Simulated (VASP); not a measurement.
# Cs3Sc2 (Pm-3m) in VASP: single point with PBE

Aim: the single point of Cs3Sc2 with PBE.

All numbers are computed with VASP 6.6.1; they aren't measurements. Logs are shortened: lines on timing, memory, paths and dates and some standing lists are left out, and cuts for length are marked.

## (1) The cell of the first run

Symmetry: Pm-3m, No. 221, cubic system. Conventional cell: a = 6.922 Å, b = 6.922 Å, c = 6.922 Å, α = 90.00°, β = 90.00°, γ = 90.00°. Cs (site symmetry 4/mmm) has 2 Sc at 3.46 Å within 4.5 Å. Sc (site symmetry m-3m) has 6 Cs at 3.46 Å within 4.5 Å.

The cell was generated, and may not be a known phase.

## (2) Single point, PBE

INCAR reads:

```
PREC = Accurate
ENCUT = 500
EDIFF = 1E-6
ISMEAR = 0
SIGMA = 0.2
LREAL = False
LASPH = True
NELM = 120
ALGO = Normal
ISIF = 2
LWAVE = False
LCHARG = False
GGA = PE
NBANDS = 32
GGA_COMPAT = False
```

KPOINTS reads:

```
regular mesh
0
Gamma
  3 3 3
```

POSCAR reads:

```
Cs3Sc2
1.0
    6.9217701342      0.0000000000      0.0000000000
    0.0000000000      6.9217701342      0.0000000000
    0.0000000000      0.0000000000      6.9217701342
Cs Sc
3 2
Direct
    0.0000000000      0.5000000000      0.5000000000
    0.5000000000      0.0000000000      0.5000000000
    0.5000000000      0.5000000000      0.0000000000
    0.5000000000      0.5000000000      0.5000000000
    0.0000000000      0.0000000000      0.0000000000
```

Potentials or basis: VASP PAW PBE potentials, release 64 (Cs_sv, Sc_sv).

The run is started by

```console
> cat potpaw_PBE.64/Cs_sv/POTCAR potpaw_PBE.64/Sc_sv/POTCAR > POTCAR
> mpirun -np 1 vasp_std > vasp.out
```

OUTCAR:

```text
PREC = Accurate
   ENCUT = 500
   EDIFF = 1E-6
   ISMEAR = 0
   LREAL = False
   LASPH = True
   NELM = 120
   ISIF = 2
   GGA = PE

 ion  position               nearest neighbor table
   1  0.000  0.500  0.500-
   2  0.500  0.000  0.500-
   3  0.500  0.500  0.000-
   4  0.500  0.500  0.500-
   5  0.000  0.000  0.000-

  LATTYP: Found a simple cubic cell.
 ALAT       =     6.9217701342

  Lattice vectors:

 A1 = (   6.9217701342,   0.0000000000,   0.0000000000)
 A2 = (   0.0000000000,   6.9217701342,   0.0000000000)
 A3 = (   0.0000000000,   0.0000000000,   6.9217701342)

Analysis of symmetry for initial positions (statically):
=====================================================================
 Subroutine PRICEL returns:
 Original cell was already a primitive cell.

 Routine SETGRP: Setting up the symmetry group for a
 simple cubic supercell.

 Subroutine GETGRP returns: Found 48 space group operations
 (whereof 48 operations were pure point group operations)
 out of a pool of 48 trial point group operations.

The static configuration has the point symmetry O_h .

Analysis of symmetry for dynamics (positions and initial velocities):
=====================================================================
 Subroutine PRICEL returns:
 Original cell was already a primitive cell.

 Routine SETGRP: Setting up the symmetry group for a
 simple cubic supercell.

 Subroutine GETGRP returns: Found 48 space group operations
 (whereof 48 operations were pure point group operations)
 out of a pool of 48 trial point group operations.

The dynamic configuration has the point symmetry O_h .

 Subroutine INISYM returns: Found 48 space group operations
 (whereof 48 operations are pure point group operations),
 and found     1 'primitive' translations

----------------------------------------------------------------------------------------

                                     Primitive cell

  volume of cell :     331.6282

  direct lattice vectors                    reciprocal lattice vectors
     6.921770134  0.000000000  0.000000000     0.144471715  0.000000000  0.000000000
     0.000000000  6.921770134  0.000000000     0.000000000  0.144471715  0.000000000
     0.000000000  0.000000000  6.921770134     0.000000000  0.000000000  0.144471715

  length of vectors
     6.921770134  6.921770134  6.921770134     0.144471715  0.144471715  0.144471715

  position of ions in fractional coordinates (direct lattice)
     0.000000000  0.500000000  0.500000000
     0.500000000  0.000000000  0.500000000
     0.500000000  0.500000000  0.000000000
     0.500000000  0.500000000  0.500000000
     0.000000000  0.000000000  0.000000000

  ion indices of the primitive-cell ions
   primitive index   ion index
                 1           1
                 2           2
                 3           3
                 4           4
                 5           5

----------------------------------------------------------------------------------------

 KPOINTS: regular mesh

Automatic generation of k-mesh.
 Grid dimensions read from file:
 generate k-points for:    3    3    3

 Generating k-lattice:

  Cartesian coordinates                     Fractional coordinates (reciprocal lattice)
     0.048157238  0.000000000  0.000000000     0.333333333  0.000000000  0.000000000
     0.000000000  0.048157238  0.000000000     0.000000000  0.333333333  0.000000000
     0.000000000  0.000000000  0.048157238     0.000000000  0.000000000  0.333333333

  Length of vectors
     0.048157238  0.048157238  0.048157238

  Shift w.r.t. Gamma in fractional coordinates (k-lattice)
     0.000000000  0.000000000  0.000000000

 Subroutine IBZKPT returns following result:
 ===========================================

 Found      4 irreducible k-points:

 Following reciprocal coordinates:
            Coordinates               Weight
  0.000000  0.000000  0.000000      1.000000
  0.333333  0.000000  0.000000      6.000000
  0.333333  0.333333  0.000000     12.000000
  0.333333  0.333333  0.333333      8.000000
   k-points           NKPTS =      4   k-points in BZ     NKDIM =      4   number of bands    NBANDS=     32
   number of dos      NEDOS =    301   number of ions     NIONS =      5
   total plane-waves  NPLWV = 125000
   dimension x,y,z NGX =    50 NGY =   50 NGZ =   50
   dimension x,y,z NGXF=   100 NGYF=  100 NGZF=  100
   ions per type =               3   2
   NGX,Y,Z   is equivalent  to a cutoff of  12.01, 12.01, 12.01 a.u.
   NGXF,Y,Z  is equivalent  to a cutoff of  24.02, 24.02, 24.02 a.u.
 SYSTEM =  unknown system
   PREC   = accura    normal or accurate (medium, high low for compatibility)
   ISTART =      0    job   : 0-new  1-cont  2-samecut
   ICHARG =      2    charge: 1-file 2-atom 10-const
   ISPIN  =      1    spin polarized calculation?
   LNONCOLLINEAR =      F non collinear calculations
   LSORBIT =      F    spin-orbit coupling
   LASPH  =      T    aspherical Exc in radial PAW
   ENCUT  =  500.0 eV  36.75 Ry    6.06 a.u.  12.62 12.62 12.62*2*pi/ulx,y,z
   NELM   =    120;   NELMIN=  2; NELMDL= -5     # of ELM steps
   EDIFF  = 0.1E-05   stopping-criterion for ELM
   LREAL  =      F    real-space projection
   EDIFFG = 0.1E-04   stopping-criterion for IOM
   NSW    =      0    number of steps for IOM
   IBRION =     -1    ionic relax: 0-MD 1-quasi-New 2-CG
   NFREE  =      0    steps in history (QN), initial steepest desc. (CG)
   ISIF   =      2    stress and relaxation
   ISYM   =      2    0-nonsym 1-usesym 2-fastsym
   POTIM  = 0.5000    time-step for ionic-motion
   TEBEG  =    0.0;   TEEND  =   0.0 temperature during run
   PSTRESS=    0.0 pullay stress
   NELECT =      49.0000    total number of electrons
   NUPDOWN=      -1.0000    fix difference up-down
   EMIN   =  10.00;   EMAX   =-10.00  energy-range for DOS
   EFERMI =   0.00;   METHOD = LEGACY
   ISMEAR =     0;   SIGMA  =   0.20  broadening in eV -4-tet -1-fermi 0-gaus
   EFERMI_NEDOS =   21; number of points for ismear=-14 and -15
   IALGO  =     38    algorithm
   IMIX   =      4    mixing-type and parameters
     AMIX     =   0.40;   BMIX     =  1.00
     AMIX_MAG =   1.60;   BMIX_MAG =  1.00
  volume/ion in A,a.u.               =      66.33       447.59
  Fermi-wavevector in a.u.,A,eV,Ry     =   0.865479  1.635517 10.191488  0.749053
  Thomas-Fermi vector in A             =   1.983728
   LORBIT       =      0    0 simple, 1 ext, 2 COOP (PROOUT), +10 PAW based schemes
   GGA     = PE    functional components
   LHFCALC =     F    Hartree Fock is set to
   AEXX    =    0.0000 exact exchange contribution
   IVDW    =     0    specifies the selected vdW correction
   LEPSILON=     F    determine dielectric tensor
   LRPA    =     F    only Hartree local field effects (RPA)
 non-spin polarized calculation
 Gauss-broadening in eV      SIGMA  =   0.20
  energy-cutoff  :      500.00
  volume of cell :      331.63
 maximum number of plane-waves:      8456
 NGX is ok and might be reduce to    50

 number of electron      48.9999981 magnetization

 Free energy of the ion-electron system (eV)
  ---------------------------------------------------
  ext. energy  EPLUGINS =         0.00000000
  ---------------------------------------------------
  free energy    TOTEN  =        -8.39718796 eV

  energy without entropy =       -7.96932982  energy(sigma->0) =       -8.18325889

 E-fermi :   1.0518     XC(G=0):  -6.6715

 val. band max:        1.0365027453   @ k =   0.3333   0.3333   0.0000
 cond. band min:       1.0612501293   @ k =   0.3333   0.0000   0.0000
 fundamental gap:      0.0247473839
 Fermi energy:         1.0518008003

 k-point     1 :       0.0000    0.0000    0.0000
  band No.  band energies     occupation
      1     -50.2134      2.00000
      2     -49.4221      2.00000
      3     -28.8245      2.00000
      4     -28.8245      2.00000
      5     -28.8245      2.00000
      6     -28.0922      2.00000
[... 24 lines left out ...]
     31       1.4179      0.00963
     32       1.4179      0.00963

 k-point     2 :       0.3333    0.0000    0.0000
  band No.  band energies     occupation
      1     -50.2134      2.00000
      2     -49.4221      2.00000
      3     -28.8245      2.00000
      4     -28.8245      2.00000
      5     -28.8245      2.00000
      6     -28.0926      2.00000
[... 24 lines left out ...]
     31       1.3762      0.02178
     32       1.5387      0.00057

 k-point     3 :       0.3333    0.3333    0.0000
  band No.  band energies     occupation
      1     -50.2134      2.00000
      2     -49.4221      2.00000
      3     -28.8245      2.00000
      4     -28.8245      2.00000
      5     -28.8245      2.00000
      6     -28.0926      2.00000
[... 24 lines left out ...]
     31       1.4830      0.00229
     32       1.5668      0.00027

 k-point     4 :       0.3333    0.3333    0.3333
  band No.  band energies     occupation
      1     -50.2134      2.00000
      2     -49.4221      2.00000
      3     -28.8245      2.00000
      4     -28.8245      2.00000
      5     -28.8245      2.00000
      6     -28.0926      2.00000
[... 24 lines left out ...]
     31       1.5588      0.00034
     32       1.5756      0.00021

------------------------ aborting loop because EDIFF is reached ----------------------------------------

  FORCE on cell =-STRESS in cart. coord.  units (eV):
  Direction    XX          YY          ZZ          XY          YZ          ZX
  --------------------------------------------------------------------------------------
  -------------------------------------------------------------------------------------
  Total        1.2794086      1.2794086      1.2794086      0.0000000      0.0000000      0.0000000
  in kB        6.1811364      6.1811364      6.1811364      0.0000000      0.0000000      0.0000000
  external PRESSURE =       6.1811364 kB  Pullay stress =       0.0000000 kB

 VOLUME and BASIS-vectors are now :
 -----------------------------------------------------------------------------
  energy-cutoff  :      500.00
  volume of cell :      331.63
      direct lattice vectors                 reciprocal lattice vectors
     6.921770134  0.000000000  0.000000000     0.144471715  0.000000000  0.000000000
     0.000000000  6.921770134  0.000000000     0.000000000  0.144471715  0.000000000
     0.000000000  0.000000000  6.921770134     0.000000000  0.000000000  0.144471715

 POSITION                                       TOTAL-FORCE (eV/Angst)
 -----------------------------------------------------------------------------------
      0.00000      3.46089      3.46089         0.000000      0.000000      0.000000
      3.46089      0.00000      3.46089         0.000000      0.000000      0.000000
      3.46089      3.46089      0.00000         0.000000      0.000000      0.000000
      3.46089      3.46089      3.46089         0.000000      0.000000      0.000000
      0.00000      0.00000      0.00000         0.000000      0.000000      0.000000
 -----------------------------------------------------------------------------------
    total drift:                                0.000000     -0.000000      0.000000

  FREE ENERGIE OF THE ION-ELECTRON SYSTEM (eV)
  ---------------------------------------------------
  free  energy   TOTEN  =        -8.3971879625 eV

  energy  without entropy=       -7.9693298212  energy(sigma->0) =       -8.18325889
```

Run time: 77 s. Hardware: 1 thread of Intel Xeon (Emerald Rapids), shared host; peak memory 0.35 GiB.

Results:

```
Free energy            : -8.3972 eV
Pressure               : 0.6 GPa
Band gap on the k mesh : zero (an odd number of electrons rules out a gap without spin polarisation)
```

Caveat: spin-orbit coupling is left out, which moves the levels of the heavy elements.

The gap in the log of VASP goes by the Fermi energy; the results here count the filled bands.